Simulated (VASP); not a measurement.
Wanted: the native input for a VASP 6.6.1 run.

| Quantity | Value |
| --- | --- |
| Task | single point |
| Functional | PBE |
| Potentials or basis | VASP PAW PBE potentials, release 64 (Cd, Br) |
| Cutoff | 500 eV |
| k mesh | 9 × 9 × 9 |
| Occupations | fermi-dirac, width 0.1 eV |
| Spin | no spin polarisation |
| Dipole correction | no |
| Further INCAR settings | ALGO = Normal; EDIFF = 1e-06; NBANDS = 16 |

The structure of CdBr lies in POSCAR:

```
CdBr
1.0
    0.0000000000      3.0899660000      3.0899660000
    3.0899660000      0.0000000000      3.0899660000
    3.0899660000      3.0899660000      0.0000000000
Cd Br
1 1
Direct
    0.0000000000      0.0000000000      0.0000000000
    0.5000000000      0.5000000000      0.5000000000
```

The input as run:

INCAR

```
SYSTEM = CdBr
PREC = Accurate
ENCUT = 500
EDIFF = 1E-6
ISMEAR = -1
SIGMA = 0.1
LREAL = .FALSE.
LASPH = .TRUE.
NELM = 120
ALGO = Normal
ISIF = 2
LWAVE = .FALSE.
LCHARG = .FALSE.
GGA = PE
NBANDS = 16
GGA_COMPAT = .FALSE.
```

KPOINTS

```
regular mesh
0
G
  9 9 9
  0 0 0
```

Potentials or basis: VASP PAW PBE potentials, release 64 (Cd, Br).

Run with:

```bash
$ cat potpaw_PBE.64/Cd/POTCAR potpaw_PBE.64/Br/POTCAR > POTCAR
$ mpirun -np 1 vasp_std > vasp.out
```

It gave:

| Item | Value |
| --- | --- |
| Pressure | 0.9 GPa |
| Band gap on the k mesh | zero (an odd number of electrons rules out a gap without spin polarisation) |

Caveat: an odd number of electrons without spin polarisation forces a metal; a magnetic or distorted state may lie lower.

It took 13 s on 1 thread of Intel Xeon 8481C (shared host), peak memory 0.19 GiB.
